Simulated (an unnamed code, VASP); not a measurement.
# Zn2CdTe3: VASP beside the unnamed code

```
Zn Cd Te
1.0
    -2.85164    2.85164    4.98519
     2.85164   -2.85164    4.98519
     2.85164    2.85164   -4.98519
Zn Cd Te
2 1 3
Cartesian
  0.0000 0.0000 7.1864
  0.0000 0.0000 2.7839
  0.0000 0.0000 4.9852
  0.0000 2.8516 2.4926
  2.8516 0.0000 2.4926
  0.0000 0.0000 0.0000
```

Alike in both runs: task single point; functional PBE; k mesh 4 × 4 × 4; occupations gaussian, width 0.1 eV; no spin polarisation.

|  | VASP | unnamed code |
| --- | --- | --- |
| version | VASP 6.6.1 | unnamed code |
| potentials or method | VASP PAW PBE potentials, release 64 (Zn, Cd, Te) | scalar-relativistic, plane waves, PAW |
| plane-wave cutoff (eV) | 520 | 420 |
| valence electrons in the cell | 54 | 92 |

|  | VASP | unnamed code | unnamed code less VASP |
| --- | --- | --- | --- |
| gap on the k mesh at the Fermi level (eV) | none | none | - |
| pressure (GPa) | 5.2 | 4.9 | -0.28 |
| traceless stress, the component that is largest in VASP (GPa) | 12.80 | 12.33 | -0.463 |
| rms of the force components (eV/Å) | 1.409 | 1.356 | -0.0526 |

Atom by atom the forces differ by 0.053 eV/Å (rms over components). A gap of «none» marks a metal or a gap that the smearing closes. VASP's potentials hold 54 valence electrons a cell and the unnamed code's 92, so a difference there can come from the potentials and not from the codes.

The k mesh is coarse, so the values compare programs but aren't converged. Spin-orbit coupling is off throughout.

Time and hardware:

- unnamed code: 6.3 s of wall time on 1 thread of an Intel Xeon Platinum 8488C (Sapphire Rapids), started by `dft run input.yaml --threads 1 --pin off --max-ram 2560MiB --backend cpu --events-out ev --progress --plain --runs-dir out`.

Each time is that of a single run on a shared host, so it is rough. A time includes anything else that the run computed. The unnamed code was a development build.
